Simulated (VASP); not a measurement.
A run of VASP 6.6.1 is set up as follows.

The input INCAR:

```
ALGO = Normal
EDIFF = 1E-7
ENCUT = 520
GGA = PE
ISIF = 2
ISMEAR = 0
LASPH = T
LCHARG = F
LREAL = F
LWAVE = F
NBANDS = 15
NELM = 80
PREC = Accurate
SIGMA = 0.05
```

Contents of KPOINTS:

```
k-points
0
Gamma
  14 14 14
```

Contents of POSCAR:

```
NiO
1.0
    0.0000000000      2.0656724582      2.0656724582
    2.0656724582      0.0000000000      2.0656724582
    2.0656724582      2.0656724582      0.0000000000
Ni O
1 1
Direct
    0.0000000000      0.0000000000      0.0000000000
    0.5000000000      0.5000000000      0.5000000000
```

Potentials or basis: VASP PAW PBE potentials, release 64 (Ni, O).

The run is started by

```console
$ cat potpaw_PBE.64/Ni/POTCAR potpaw_PBE.64/O/POTCAR > POTCAR
$ mpirun -np 1 vasp_std > vasp.out
```

(1) What does it give for the pressure?

(2) Estimate the band gap on the k mesh.

Results:

(1) 4.5 GPa.

(2) zero (band 8 reaches 9.71 eV, above the bottom of band 9 at 6.75 eV).

Caveat: the run has no spin polarisation; semilocal functionals often make such compounds metallic where correlation or magnetic order opens a gap, which also shifts bond lengths.

The PBE single point behind this (2 atoms in its input) took 26 s on one MPI rank of Intel Xeon Platinum 8259CL (Skylake/Cascade Lake). The host was shared, so the time is rough.
